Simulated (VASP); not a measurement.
A run of VASP 6.6.1 is set up as follows.

Contents of INCAR:

```
SYSTEM = BAs
ALGO = Normal
EDIFF = 1E-8
ENCUT = 600
GGA = CA
IBRION = 6
ISIF = 3
ISMEAR = -1
LASPH = .TRUE.
LCHARG = .FALSE.
LREAL = .FALSE.
LWAVE = .FALSE.
NBANDS = 11
NELM = 60
NFREE = 2
NSW = 1
POTIM = 0.015
PREC = Accurate
SIGMA = 0.05
```

KPOINTS

```
k-points
0
G
  7 7 7
  0 0 0
```

File POSCAR:

```
BAs
1.0
    0.0000000000      2.3885000000      2.3885000000
    2.3885000000      0.0000000000      2.3885000000
    2.3885000000      2.3885000000      0.0000000000
As B
1 1
Direct
    0.7500000000      0.7500000000      0.7500000000
    0.0000000000      0.0000000000      0.0000000000
```

Potentials or basis: VASP PAW LDA potentials, release 64 (As, B).

Launch:

```bash
$ cat potpaw_LDA.64/As/POTCAR potpaw_LDA.64/B/POTCAR > POTCAR
$ mpirun -np 1 vasp_std > vasp.out
```

(1) Predict the elastic constants C11, C12, C44.

(2) Estimate the Voigt bulk modulus.

(3) What does it give for the highest phonon frequency at Γ, LO-TO splitting left out?

Answers

(1) 273, 66, 148 GPa.

(2) 135 GPa.

(3) 686 cm⁻¹.

On the elastic constants: the cell is under a tension of 3.1 GPa (a pressure of −3.1 GPa), the mean of the first three numbers on the first "in kB" line of OUTCAR. With IBRION = 6, VASP's tables follow a convention in which the nine constants of the upper-left block (C11, C12, …, C33) lack the cell's pressure, while stability, moduli and sound speeds follow from the slopes of stress against strain, which include it. So 3.1 GPa was taken from those nine, and the others, such as C44, are unchanged. That makes C11 273 GPa in place of 276, and the Voigt bulk modulus 135 GPa in place of 138.

Caveat: the cell is under stress, which shifts elastic constants.

The LDA elastic-constant run behind this (2 atoms in its input) took 6 min on one MPI rank of Intel Xeon Platinum 8375C (Ice Lake). The host was shared, so the time is rough.
